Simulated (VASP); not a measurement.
Input of a VASP 6.6.1 run:

File POSCAR:

```
Pd
1.0
    0.0000000000      2.6784289448      2.6784289448
    2.6784289448      0.0000000000      2.6784289448
    2.6784289448      2.6784289448      0.0000000000
Pd
2
Direct
   -0.2825000000     -0.0725000000     -0.0725000000
    0.2825000000      0.0725000000      0.0725000000
```

The input INCAR.step1:

```
PREC     = Accurate       # precision mode
ENCUT    = 510            # plane-wave cutoff, eV
ISMEAR   = -1             # smearing method
SIGMA    = 0.05           # smearing width, eV
LREAL    = False          # projectors in reciprocal space
LASPH    = True           # aspherical terms in the spheres
NELM     = 120            # most SCF steps
NBANDS   = 25             # bands
GGA      = PE             # functional
ALGO     = Normal         # electronic algorithm
EDIFF    = 1E-5           # SCF threshold, eV
LWAVE    = True           # write WAVECAR
LCHARG   = False          # write CHGCAR
GGA_COMPAT= False
```

INCAR.step2

```
PREC     = Accurate       # precision mode
ENCUT    = 510            # plane-wave cutoff, eV
EDIFF    = 1E-8           # SCF threshold, eV
ISMEAR   = -1             # smearing method
SIGMA    = 0.05           # smearing width, eV
LREAL    = False          # projectors in reciprocal space
LASPH    = True           # aspherical terms in the spheres
NELM     = 120            # most SCF steps
ALGO     = Normal         # electronic algorithm
ISIF     = 2              # what is computed and relaxed
LWAVE    = False          # write WAVECAR
LCHARG   = False          # write CHGCAR
METAGGA  = R2SCAN         # meta-GGA
LMIXTAU  = True         
LEFG     = True         
NBANDS   = 25             # bands
ISTART   = 1            
GGA_COMPAT= False
```

Contents of KPOINTS:

```
regular mesh
0
Gamma
  10 10 10
```

Potentials or basis: VASP PAW PBE potentials, release 64 (Pd_sv_GW).

Launch:

```console
$ cat potpaw_PBE.64/Pd_sv_GW/POTCAR > POTCAR
$ cp INCAR.step1 INCAR
$ mpirun -np 1 vasp_std > vasp.out
$ cp INCAR.step2 INCAR
$ mpirun -np 1 vasp_std > vasp.out
```

(1) Predict the band gap on the k mesh.

(2) Predict the pressure.

Answers

(1) zero (bands 18 and 19 overlap by 1.51 eV).

(2) 403.0 GPa.

Caveat: the cell differs from its parent crystal (shortest bond scaled by 0.58); atoms lie so close that the PAW spheres overlap strongly, which falsifies energies and pressures; the cell stands under pressure; without QUAD_EFG the Cq values of the log hold for a quadrupole moment of 1 mb, not for the nuclei; the PAW data sets were made with another functional, which shifts forces and pressure a little.

The VASP run behind this (2 atoms in its input) needed 11 min of wall time on one MPI rank of Intel Xeon Platinum 8375C (Ice Lake). The host was shared with other jobs, which can slow a run.
